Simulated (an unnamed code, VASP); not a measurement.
# WC: VASP beside the unnamed code

```xyz
2
Lattice="2.8839 0.0000 0.0000 -1.4420 2.4975 0.0000 0.0000 0.0000 2.8129" Properties=species:S:1:pos:R:3 pbc="T T T"
W     0.0000    0.0000    0.0000
C     0.0000    1.6650    1.4064
```

Alike in both runs: functional LDA; k mesh 18 × 18 × 14; occupations gaussian, width 0.1 eV; no spin polarisation.

The unnamed code relaxed the structure, and its values are those at the end. VASP's run is a single point on that final structure, the one shown.

```csv
,VASP,unnamed code
version,VASP 6.6.1,unnamed code
potentials or method,"VASP PAW LDA potentials, release 64 (W_sv, C)","scalar-relativistic, plane waves, PAW"
plane-wave cutoff (eV),600,420
valence electrons in the cell,18,18
```

|  | VASP | unnamed code | unnamed code less VASP |
| --- | --- | --- | --- |
| gap on the k mesh at the Fermi level (eV) | none | none | - |
| pressure (GPa) | 2.5 | 0.0 | -2.46 |

The unnamed code warns that its potentials were made for another functional, while VASP's fit it. LDA's correlation is that of Perdew and Zunger in VASP and of Perdew and Wang (1992) in the unnamed code. A gap of «none» marks a metal or a gap that the smearing closes.

Spin-orbit coupling is off throughout.

How long it took:

|  | VASP | unnamed code |
| --- | --- | --- |
| wall time | not given | 12 s |
| run on | 1 core | 4 threads |
| processor | AMD EPYC 7R43 (Zen 3) | AMD EPYC 7R13 (Zen 3) |
| launch command | `mpirun -np 1 vasp_std > vasp.out` | `dft run input.yaml --threads 4 --pin off --max-ram 46080MiB --backend cpu --events-out ev --progress --plain --runs-dir out` |

Each time is that of a single run on a shared host, so it is rough. The unnamed code's time covers its whole relaxation, of 8 steps. The unnamed code was a development build.
